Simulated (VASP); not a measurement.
Wanted: the native input for a VASP 6.6.1 run.

```yaml
Task: single point
Functional: PBE
Potentials_or_basis: VASP PAW PBE potentials, release 64 (Te, Hg)
Cutoff: 500 eV
k_mesh: 6 × 6 × 6
Occupations: fermi-dirac, width 0.02 eV
Spin: no spin polarisation
Dipole_correction: no
Further_INCAR_settings: ALGO = Normal; EDIFF = 1e-06; NBANDS = 16
```

The structure of HgTe lies in POSCAR:

```
HgTe
1.0
    0.0000000000      3.2200000000      3.2200000000
    3.2200000000      0.0000000000      3.2200000000
    3.2200000000      3.2200000000      0.0000000000
Te Hg
1 1
Direct
    0.7500000000      0.7500000000      0.7500000000
    0.0000000000      0.0000000000      0.0000000000
```

One way to write it, as run:

INCAR

```
ALGO     = Normal         # electronic algorithm
EDIFF    = 1E-6           # SCF threshold, eV
ENCUT    = 500            # plane-wave cutoff, eV
GGA      = PE             # functional
GGA_COMPAT= False        
ISIF     = 2              # what is computed and relaxed
ISMEAR   = -1             # smearing method
LASPH    = True           # aspherical terms in the spheres
LCHARG   = False          # write CHGCAR
LREAL    = False          # projectors in reciprocal space
LWAVE    = False          # write WAVECAR
NBANDS   = 16             # bands
NELM     = 120            # most SCF steps
PREC     = Accurate       # precision mode
SIGMA    = 0.02           # smearing width, eV
```

KPOINTS

```
k-points
0
Gamma
  6 6 6
```

Potentials or basis: VASP PAW PBE potentials, release 64 (Te, Hg).

Launch:

```sh
$ cat potpaw_PBE.64/Te/POTCAR potpaw_PBE.64/Hg/POTCAR > POTCAR
$ mpirun -np 1 vasp_std > vasp.out
```

It gave:

| Quantity | Value |
| --- | --- |
| Pressure | 4.4 GPa |
| Band gap on the k mesh | zero (filled and empty bands touch) |

Caveat: the cell stands under pressure; semilocal functionals underestimate gaps, and a narrow one can read as zero; spin-orbit coupling is left out, which moves the levels of the heavy elements.

Run time: 24 s on 1 thread of Intel Xeon 8481C (shared host), peak memory 0.21 GiB.
